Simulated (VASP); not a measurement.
# TiHg (P4/mmm) in VASP: a series of runs

TiHg is run at these levels: LDA; tasks: electric field gradients, vibrations by perturbation theory.

Everything below comes from runs of VASP 6.6.1. Logs are shortened: lines on timing, memory, paths and dates and some standing lists are left out, and cuts for length are marked.

**1. The cell of the first run**

Symmetry: P4/mmm, No. 123, tetragonal system. The conventional cell has a = 2.942 Å, b = 2.942 Å, c = 4.003 Å, α = 90.00°, β = 90.00°, γ = 90.00°. Ti (site symmetry 4/mmm) has 8 Hg at 2.89 Å and 4 Ti at 2.94 Å within 3.8 Å. Within 3.8 Å of Hg (site symmetry 4/mmm) lie 8 Ti at 2.89 Å and 4 Hg at 2.94 Å.

**2. Electric field gradients, LDA**

Input file INCAR:

```
ALGO = Fast ; EDIFF = 1E-8
ENCUT = 520 ; ISIF = 2
ISMEAR = -1 ; LASPH = True
LCHARG = False ; LEFG = True
LREAL = False ; LWAVE = False
NBANDS = 19 ; NELM = 80
PREC = Accurate ; SIGMA = 0.15
```

Input file KPOINTS:

```
k-points
0
Gamma
  14 14 10
```

Input file POSCAR:

```
TiHg
1.0
    2.9424203804      0.0000000000      0.0000000000
    0.0000000000      2.9424203804      0.0000000000
    0.0000000000      0.0000000000      4.0033985507
Ti Hg
1 1
Direct
    0.5000000000      0.5000000000      0.5000000000
    0.0000000000      0.0000000000      0.0000000000
```

Potentials or basis: VASP PAW LDA potentials, release 64 (Ti_sv, Hg).

On the command line:

```sh
> cat potpaw_LDA.64/Ti_sv/POTCAR potpaw_LDA.64/Hg/POTCAR > POTCAR
> mpirun -np 1 vasp_std > vasp.out
```

OUTCAR:

```text
EDIFF = 1E-8
   ENCUT = 520
   ISIF = 2
   ISMEAR = -1
   LASPH = True
   LREAL = False
   NELM = 80
   PREC = Accurate

 ion  position               nearest neighbor table
   1  0.500  0.500  0.500-   2 2.89   2 2.89   2 2.89   2 2.89   2 2.89   2 2.89   2 2.89   2 2.89

   2  0.000  0.000  0.000-   1 2.89   1 2.89   1 2.89   1 2.89   1 2.89   1 2.89   1 2.89   1 2.89

  LATTYP: Found a simple tetragonal cell.
 ALAT       =     2.9424203804
 C/A-ratio  =     1.3605800780

  Lattice vectors:

 A1 = (   2.9424203804,   0.0000000000,   0.0000000000)
 A2 = (   0.0000000000,   2.9424203804,   0.0000000000)
 A3 = (   0.0000000000,   0.0000000000,   4.0033985507)

Analysis of symmetry for initial positions (statically):
=====================================================================
 Subroutine PRICEL returns:
 Original cell was already a primitive cell.

 Routine SETGRP: Setting up the symmetry group for a
 simple tetragonal supercell.

 Subroutine GETGRP returns: Found 16 space group operations
 (whereof 16 operations were pure point group operations)
 out of a pool of 16 trial point group operations.

The static configuration has the point symmetry D_4h.

Analysis of symmetry for dynamics (positions and initial velocities):
=====================================================================
 Subroutine PRICEL returns:
 Original cell was already a primitive cell.

 Routine SETGRP: Setting up the symmetry group for a
 simple tetragonal supercell.

 Subroutine GETGRP returns: Found 16 space group operations
 (whereof 16 operations were pure point group operations)
 out of a pool of 16 trial point group operations.

The dynamic configuration has the point symmetry D_4h.

 Subroutine INISYM returns: Found 16 space group operations
 (whereof 16 operations are pure point group operations),
 and found     1 'primitive' translations

----------------------------------------------------------------------------------------

                                     Primitive cell

  volume of cell :      34.6608

  direct lattice vectors                    reciprocal lattice vectors
     2.942420380  0.000000000  0.000000000     0.339856265  0.000000000  0.000000000
     0.000000000  2.942420380  0.000000000     0.000000000  0.339856265  0.000000000
     0.000000000  0.000000000  4.003398551     0.000000000  0.000000000  0.249787771

  length of vectors
     2.942420380  2.942420380  4.003398551     0.339856265  0.339856265  0.249787771

  position of ions in fractional coordinates (direct lattice)
     0.500000000  0.500000000  0.500000000
     0.000000000  0.000000000  0.000000000

  ion indices of the primitive-cell ions
   primitive index   ion index
                 1           1
                 2           2

----------------------------------------------------------------------------------------

 KPOINTS: k-points

Automatic generation of k-mesh.
 Grid dimensions read from file:
 generate k-points for:   14   14   10

 Generating k-lattice:

  Cartesian coordinates                     Fractional coordinates (reciprocal lattice)
     0.024275447  0.000000000  0.000000000     0.071428571  0.000000000  0.000000000
     0.000000000  0.024275447  0.000000000     0.000000000  0.071428571  0.000000000
     0.000000000  0.000000000  0.024978777     0.000000000  0.000000000  0.100000000

  Length of vectors
     0.024275447  0.024275447  0.024978777

  Shift w.r.t. Gamma in fractional coordinates (k-lattice)
     0.000000000  0.000000000  0.000000000

 Subroutine IBZKPT returns following result:
 ===========================================

 Found    216 irreducible k-points:

 Following reciprocal coordinates:
            Coordinates               Weight
  0.000000  0.000000  0.000000      1.000000
  0.071429  0.000000  0.000000      4.000000
  0.142857  0.000000  0.000000      4.000000
  0.214286  0.000000  0.000000      4.000000
  0.285714  0.000000  0.000000      4.000000
  0.357143  0.000000  0.000000      4.000000
[... 16 lines left out ...]
  0.285714  0.214286  0.000000      8.000000
  0.357143  0.214286  0.000000      8.000000
 [... further k-points ...]
   k-points           NKPTS =    216   k-points in BZ     NKDIM =    216   number of bands    NBANDS=     19
   number of dos      NEDOS =    301   number of ions     NIONS =      2
   total plane-waves  NPLWV =  17280
   dimension x,y,z NGX =    24 NGY =   24 NGZ =   30
   dimension x,y,z NGXF=    48 NGYF=   48 NGZF=   60
   ions per type =               1   1
   NGX,Y,Z   is equivalent  to a cutoff of  13.56, 13.56, 12.46 a.u.
   NGXF,Y,Z  is equivalent  to a cutoff of  27.12, 27.12, 24.92 a.u.
 SYSTEM =  unknown system
   PREC   = accura    normal or accurate (medium, high low for compatibility)
   ISTART =      0    job   : 0-new  1-cont  2-samecut
   ICHARG =      2    charge: 1-file 2-atom 10-const
   ISPIN  =      1    spin polarized calculation?
   LNONCOLLINEAR =      F non collinear calculations
   LSORBIT =      F    spin-orbit coupling
   LASPH  =      T    aspherical Exc in radial PAW
   ENCUT  =  520.0 eV  38.22 Ry    6.18 a.u.   5.47  5.47  7.44*2*pi/ulx,y,z
   NELM   =     80;   NELMIN=  2; NELMDL= -5     # of ELM steps
   EDIFF  = 0.1E-07   stopping-criterion for ELM
   LREAL  =      F    real-space projection
   EDIFFG = 0.1E-06   stopping-criterion for IOM
   NSW    =      0    number of steps for IOM
   IBRION =     -1    ionic relax: 0-MD 1-quasi-New 2-CG
   NFREE  =      0    steps in history (QN), initial steepest desc. (CG)
   ISIF   =      2    stress and relaxation
   ISYM   =      2    0-nonsym 1-usesym 2-fastsym
   POTIM  = 0.5000    time-step for ionic-motion
   TEBEG  =    0.0;   TEEND  =   0.0 temperature during run
   PSTRESS=    0.0 pullay stress
   NELECT =      24.0000    total number of electrons
   NUPDOWN=      -1.0000    fix difference up-down
   EMIN   =  10.00;   EMAX   =-10.00  energy-range for DOS
   EFERMI =   0.00;   METHOD = LEGACY
   ISMEAR =    -1;   SIGMA  =   0.15  broadening in eV -4-tet -1-fermi 0-gaus
   EFERMI_NEDOS =   21; number of points for ismear=-14 and -15
   IALGO  =     68    algorithm
   IMIX   =      4    mixing-type and parameters
     AMIX     =   0.40;   BMIX     =  1.00
     AMIX_MAG =   1.60;   BMIX_MAG =  1.00
  volume/ion in A,a.u.               =      17.33       116.95
  Fermi-wavevector in a.u.,A,eV,Ry     =   1.448324  2.736936 28.540170  2.097643
  Thomas-Fermi vector in A             =   2.566178
   LORBIT       =      0    0 simple, 1 ext, 2 COOP (PROOUT), +10 PAW based schemes
   GGA     = CA    functional components
   LHFCALC =     F    Hartree Fock is set to
   AEXX    =    0.0000 exact exchange contribution
   IVDW    =     0    specifies the selected vdW correction
   LEPSILON=     F    determine dielectric tensor
   LRPA    =     F    only Hartree local field effects (RPA)
 non-spin polarized calculation
 RMM-DIIS sequential band-by-band and
  energy-cutoff  :      520.00
  volume of cell :       34.66
 maximum number of plane-waves:       959
 NGX is ok and might be reduce to    24

 number of electron      23.9999998 magnetization

 Free energy of the ion-electron system (eV)
  ---------------------------------------------------
  ext. energy  EPLUGINS =         0.00000000
  ---------------------------------------------------
  free energy    TOTEN  =        -9.92912222 eV

  energy without entropy =       -9.75965569  energy(sigma->0) =       -9.84438895

 E-fermi :   6.8173     XC(G=0): -12.3581

 val. band max:        6.8069055958   @ k =   0.2143   0.1429   0.4000
 cond. band min:       6.8198843191   @ k =   0.3571   0.1429   0.1000
 fundamental gap:      0.0129787233
 Fermi energy:         6.8172948510

 k-point     1 :       0.0000    0.0000    0.0000
  band No.  band energies     occupation
      1     -49.4560      2.00000
      2     -26.2368      2.00000
      3     -25.8681      2.00000
      4     -25.8681      2.00000
      5      -3.0048      2.00000
      6      -2.1276      2.00000
[... 11 lines left out ...]
     18      15.9128      0.00000
     19      15.9128      0.00000

 k-point     2 :       0.0714    0.0000    0.0000
  band No.  band energies     occupation
      1     -49.4541      2.00000
      2     -26.2352      2.00000
      3     -25.8853      2.00000
      4     -25.8667      2.00000
      5      -2.8933      2.00000
      6      -2.0736      2.00000
[... 11 lines left out ...]
     18      15.5263      0.00000
     19      16.1306      0.00000

 k-point     3 :       0.1429    0.0000    0.0000
  band No.  band energies     occupation
      1     -49.4488      2.00000
      2     -26.2306      2.00000
      3     -25.9335      2.00000
      4     -25.8627      2.00000
      5      -2.6026      2.00000
      6      -1.8798      2.00000
[... 11 lines left out ...]
     18      15.1497      0.00000
     19      16.7462      0.00000

 k-point     4 :       0.2143    0.0000    0.0000
  band No.  band energies     occupation
      1     -49.4411      2.00000
      2     -26.2239      2.00000
      3     -26.0024      2.00000
      4     -25.8569      2.00000
      5      -2.2933      2.00000
      6      -1.4181      2.00000
[... 11 lines left out ...]
     18      14.9884      0.00000
     19      17.6777      0.00000

 k-point     5 :       0.2857    0.0000    0.0000
  band No.  band energies     occupation
      1     -49.4325      2.00000
      2     -26.2164      2.00000
      3     -26.0783      2.00000
      4     -25.8506      2.00000
      5      -2.0848      2.00000
      6      -1.0774      2.00000
[... 11 lines left out ...]
     18      14.9001      0.00000
     19      18.8451      0.00000
[... 334 lines left out ...]
      2     -26.1996      2.00000
      3     -26.1957      2.00000
      4     -25.9006      2.00000
      5      -1.3887      2.00000
      6      -1.3496      2.00000
[... 11 lines left out ...]
     18      16.2056      0.00000
     19      17.2175      0.00000

 k-point    22 :       0.2143    0.2143    0.0000
  band No.  band energies     occupation
      1     -49.4265      2.00000
      2     -26.2098      2.00000
      3     -25.9935      2.00000
      4     -25.9824      2.00000
      5      -1.3354      2.00000
      6      -1.2253      2.00000
[... 11 lines left out ...]
     18      13.0418      0.00000
     19      15.7079      0.00000

 k-point    23 :       0.2857    0.2143    0.0000
  band No.  band energies     occupation
      1     -49.4181      2.00000
      2     -26.2017      2.00000
      3     -26.0623      2.00000
      4     -25.9793      2.00000
      5      -1.2628      2.00000
      6      -1.0152      2.00000
[... 11 lines left out ...]
     18      13.6332      0.00000
     19      15.8684      0.00000

 k-point    24 :       0.3571    0.2143    0.0000
  band No.  band energies     occupation
      1     -49.4105      2.00000
      2     -26.1945      2.00000
      3     -26.1282      2.00000
      4     -25.9721      2.00000
      5      -1.2808      2.00000
      6      -1.1974      2.00000
[... 11 lines left out ...]
     18      14.3192      0.00000
     19      16.2641      0.00000

 [... further k-points ...]

------------------------ aborting loop because EDIFF is reached ----------------------------------------

  FORCE on cell =-STRESS in cart. coord.  units (eV):
  Direction    XX          YY          ZZ          XY          YZ          ZX
  --------------------------------------------------------------------------------------
  -------------------------------------------------------------------------------------
  Total        0.2435815      0.2435815      0.2289421      0.0000000      0.0000000      0.0000000
  in kB       11.2594371     11.2594371     10.5827376      0.0000000      0.0000000      0.0000000
  external PRESSURE =      11.0338706 kB  Pullay stress =       0.0000000 kB

 VOLUME and BASIS-vectors are now :
 -----------------------------------------------------------------------------
  energy-cutoff  :      520.00
  volume of cell :       34.66
      direct lattice vectors                 reciprocal lattice vectors
     2.942420380  0.000000000  0.000000000     0.339856265  0.000000000  0.000000000
     0.000000000  2.942420380  0.000000000     0.000000000  0.339856265  0.000000000
     0.000000000  0.000000000  4.003398551     0.000000000  0.000000000  0.249787771

 POSITION                                       TOTAL-FORCE (eV/Angst)
 -----------------------------------------------------------------------------------
      1.47121      1.47121      2.00170         0.000000      0.000000      0.000000
      0.00000      0.00000      0.00000         0.000000      0.000000      0.000000
 -----------------------------------------------------------------------------------
    total drift:                                0.000000      0.000000     -0.000000

  FREE ENERGIE OF THE ION-ELECTRON SYSTEM (eV)
  ---------------------------------------------------
  free  energy   TOTEN  =        -9.9291222213 eV

  energy  without entropy=       -9.7596556874  energy(sigma->0) =       -9.84438895

 Electric field gradients (V/A^2)
---------------------------------------------------------------------
 ion       V_xx      V_yy      V_zz      V_xy      V_xz      V_yz
---------------------------------------------------------------------
   1     -11.785   -11.785    23.570     0.000    -0.000     0.000
   2     111.713   111.713  -223.426     0.000    -0.000    -0.000
---------------------------------------------------------------------

 Electric field gradients after diagonalization (V/A^2)
 (convention: |V_zz| > |V_xx| > |V_yy|)
----------------------------------------------------------------------
 ion       V_xx      V_yy      V_zz     asymmetry (V_yy - V_xx)/ V_zz
----------------------------------------------------------------------
   1     -11.785   -11.785    23.570       0.000
   2     111.713   111.713  -223.426       0.000
----------------------------------------------------------------------

           NMR quadrupolar parameters

 Cq : quadrupolar parameter    Cq=e*Q*V_zz/h
 eta: asymmetry parameters     (V_yy - V_xx)/ V_zz
 Q  : nuclear electric quadrupole moment in mb (millibarn)
----------------------------------------------------------------------
 ion       Cq(MHz)       eta       Q (mb)
----------------------------------------------------------------------
   1       0.057       0.000       1.000
   2      -0.540       0.000       1.000
----------------------------------------------------------------------
```

Wall time 3.5 min (1 thread of Intel Xeon Platinum 8488C (Sapphire Rapids), shared host); peak memory 0.25 GiB.

Results:

```
Free energy                             : -9.9291 eV
Pressure                                : 1.1 GPa
Band gap on the k mesh                  : zero (bands 12 and 13 overlap by 1.24 eV)
Largest electric field gradient by atom : Ti +23.6; Hg -223.4 V/Å²
```

Levels at points of the mesh, in eV from the Fermi level:
```csv
k point,band 10,band 11,band 12,band 13,band 14,band 15
"(0.00, 0.00, 0.00)",-6.61,-0.54,-0.34,1.14,2.10,2.10
"(0.50, 0.00, 0.00)",-3.96,-3.39,-1.23,-0.50,1.21,1.87
"(0.50, 0.50, 0.00)",-2.11,0.33,0.33,1.28,1.28,1.54
"(0.00, 0.00, 0.50)",-6.59,-4.84,-0.84,0.68,1.29,1.29
"(0.50, 0.00, 0.50)",-3.61,-1.87,-0.75,-0.30,1.71,2.09
"(0.50, 0.50, 0.50)",-2.28,-1.84,-1.84,1.59,1.67,3.46
```

Electric field gradients, principal values (V/Å²):
```
atom    least   middle  greatest (by size)
1 Ti  -11.785  -11.785              23.570
2 Hg  111.713  111.713            -223.426
```

Caveat: without QUAD_EFG the Cq values of the log hold for a quadrupole moment of 1 mb, not for the nuclei; spin-orbit coupling is left out, which moves the levels of the heavy elements.

(Part 1 of 2 ends here.)
